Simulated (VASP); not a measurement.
Set up this calculation in VASP 6.6.1, as the native input.

| Item | Value |
| --- | --- |
| Task | single point |
| Functional | r2SCAN |
| Potentials or basis | VASP PAW PBE potentials, release 64 (Lu, C) |
| Cutoff | 520 eV |
| k mesh | 12 × 12 × 12 |
| Occupations | gaussian, width 0.05 eV |
| Spin | no spin polarisation |
| Dipole correction | no |
| Further INCAR settings | ALGO = Normal; EDIFF = 1e-07; NBANDS = 22 |

The system is LuC.

```
Lu C
1.0
     0.00000    2.62916    2.62916
     2.62916    0.00000    2.62916
     2.62916    2.62916    0.00000
Lu C
1 1
Cartesian
  0.0000 0.0000 0.0800
  1.3146 1.3146 1.3146
```

This cell differs from its parent crystal: atom 1 (Lu) moved 0.08 Å along z.

These files were run (other wordings do the same):

POSCAR

```
LuC
1.0
    0.0000000000      2.6291647261      2.6291647261
    2.6291647261      0.0000000000      2.6291647261
    2.6291647261      2.6291647261      0.0000000000
Lu C
1 1
Direct
    0.0152139573      0.0152139573     -0.0152139573
    0.2500000000      0.2500000000      0.2500000000
```

INCAR.step1

```
SYSTEM = LuC
ALGO = Normal
EDIFF = 1E-4
ENCUT = 520
GGA = PE
ISMEAR = 0
LASPH = .TRUE.
LCHARG = .FALSE.
LREAL = .FALSE.
LWAVE = .TRUE.
NBANDS = 22
NELM = 60
PREC = Accurate
SIGMA = 0.05
```

INCAR.step2

```
SYSTEM = LuC
ALGO = Normal
EDIFF = 1E-7
ENCUT = 520
ISIF = 2
ISMEAR = 0
ISTART = 1
LASPH = .TRUE.
LCHARG = .TRUE.
LELF = .TRUE.
LMIXTAU = .TRUE.
LREAL = .FALSE.
LVHAR = .TRUE.
LWAVE = .FALSE.
METAGGA = R2SCAN
NBANDS = 22
NELM = 60
PREC = Accurate
SIGMA = 0.05
```

KPOINTS

```
k-points
0
G
  12 12 12
  0 0 0
```

Potentials or basis: VASP PAW PBE potentials, release 64 (Lu, C).

Run with:

```console
$ cat potpaw_PBE.64/Lu/POTCAR potpaw_PBE.64/C/POTCAR > POTCAR
$ cp INCAR.step1 INCAR
$ mpirun -np 1 vasp_std > vasp.out
$ cp INCAR.step2 INCAR
$ mpirun -np 1 vasp_std > vasp.out
```

It gave:

```json
{"Pressure": "1.3 GPa", "Largest force": "0.728 eV/Å", "Band gap on the k mesh": "zero (an odd number of electrons rules out a gap without spin polarisation)"}
```

Caveat: the cell differs from its parent crystal (atom 1 (Lu) moved 0.08 Å along z); the PAW data sets were made with another functional, which shifts forces and pressure a little; spin-orbit coupling is left out, which moves the levels of the heavy elements; an odd number of electrons without spin polarisation forces a metal; a magnetic or distorted state may lie lower.

Run time: 14 min on 1 thread of Intel(R) Xeon(R) Platinum 8488C (Sapphire Rapids) (shared host), peak memory 0.34 GiB.
